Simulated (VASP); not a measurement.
Here is a VASP 6.6.1 calculation.

Contents of INCAR:

```
PREC = Accurate
ENCUT = 520
EDIFF = 1E-6
ISMEAR = -1
SIGMA = 0.1
LREAL = False
LASPH = True
NELM = 80
ALGO = Normal
ISIF = 2
LWAVE = False
LCHARG = True
GGA = PE
LELF = True
LVHAR = True
NBANDS = 13
```

KPOINTS

```
Automatic mesh
0
Gamma
  12 12 12
```

POSCAR

```
AlCo
1.0
    0.0000000000      2.6673642355      2.6673642355
    2.6673642355      0.0000000000      2.6673642355
    2.6673642355      2.6673642355      0.0000000000
Co Al
1 1
Direct
    0.0000000000      0.0000000000      0.0000000000
    0.2500000000      0.2500000000      0.2500000000
```

Potentials or basis: VASP PAW PBE potentials, release 64 (Co, Al).

Run with:

```bash
$ cat potpaw_PBE.64/Co/POTCAR potpaw_PBE.64/Al/POTCAR > POTCAR
$ mpirun -np 1 vasp_std > vasp.out
```

Problem. Predict the band gap on the k mesh.

Solution. Zero (bands 6 and 7 overlap by 0.07 eV).

Problem. Predict the pressure.

Solution. -0.1 GPa.

Caveat: the run has no spin polarisation. Spin polarisation is off, so any magnetic state and its effect on volume and gap are missing.

Timing: the PBE single point behind this (2 atoms in its input) took 40 s on one MPI rank of Intel Xeon 8259CL. The host was shared with other jobs.
